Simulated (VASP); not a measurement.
A run of VASP 6.6.1 is set up as follows.

POSCAR

```
YN
1.0
    0.0000000000      2.6479930000      2.6479930000
    2.6479930000      0.0000000000      2.6479930000
    2.6479930000      2.6479930000      0.0000000000
Y N
1 1
Direct
    0.0000000000      0.0000000000      0.0000000000
    0.7216766623      0.7216766623      0.7382680894
```

File INCAR.step1:

```
PREC     = Accurate       # precision mode
ENCUT    = 660            # plane-wave cutoff, eV
ISMEAR   = 0              # smearing method
SIGMA    = 0.05           # smearing width, eV
LREAL    = F              # projectors in reciprocal space
LASPH    = T              # aspherical terms in the spheres
NELM     = 120            # most SCF steps
NBANDS   = 15             # bands
GGA      = PE             # functional
ALGO     = Normal         # electronic algorithm
EDIFF    = 1E-5           # SCF threshold, eV
LWAVE    = T              # write WAVECAR
LCHARG   = F              # write CHGCAR
GGA_COMPAT= F
```

Contents of INCAR.step2:

```
PREC     = Accurate       # precision mode
ENCUT    = 660            # plane-wave cutoff, eV
EDIFF    = 1E-6           # SCF threshold, eV
ISMEAR   = 0              # smearing method
SIGMA    = 0.05           # smearing width, eV
LREAL    = F              # projectors in reciprocal space
LASPH    = T              # aspherical terms in the spheres
NELM     = 120            # most SCF steps
ALGO     = Normal         # electronic algorithm
ISIF     = 2              # what is computed and relaxed
LWAVE    = F              # write WAVECAR
LCHARG   = F              # write CHGCAR
METAGGA  = R2SCAN         # meta-GGA
LMIXTAU  = T            
NBANDS   = 15             # bands
ISTART   = 1            
GGA_COMPAT= F
```

Contents of KPOINTS:

```
regular mesh
0
Gamma
  10 10 10
```

Potentials or basis: VASP PAW PBE potentials, release 64 (Y_sv, N).

Launch:

```bash
$ cat potpaw_PBE.64/Y_sv/POTCAR potpaw_PBE.64/N/POTCAR > POTCAR
$ cp INCAR.step1 INCAR
$ mpirun -np 1 vasp_std > vasp.out
$ cp INCAR.step2 INCAR
$ mpirun -np 1 vasp_std > vasp.out
```

(1) Predict the largest force.

(2) What does it give for the pressure?

(3) Estimate the band gap on the k mesh.

Answers

(1) 1.261 eV/Å.

(2) 0.0 GPa.

(3) 2.39 eV (least direct gap 2.61 eV).

Caveat: the cell differs from its parent crystal (atom 2 (N) moved by (-0.150, -0.150) A along [1 1 0] and z); the PAW data sets were made with another functional, which shifts forces and pressure a little.

Timing: the r2SCAN single point behind this (2 atoms in its input) took 30 min of wall time on one MPI rank of AMD EPYC 9755. The host was shared with other jobs.
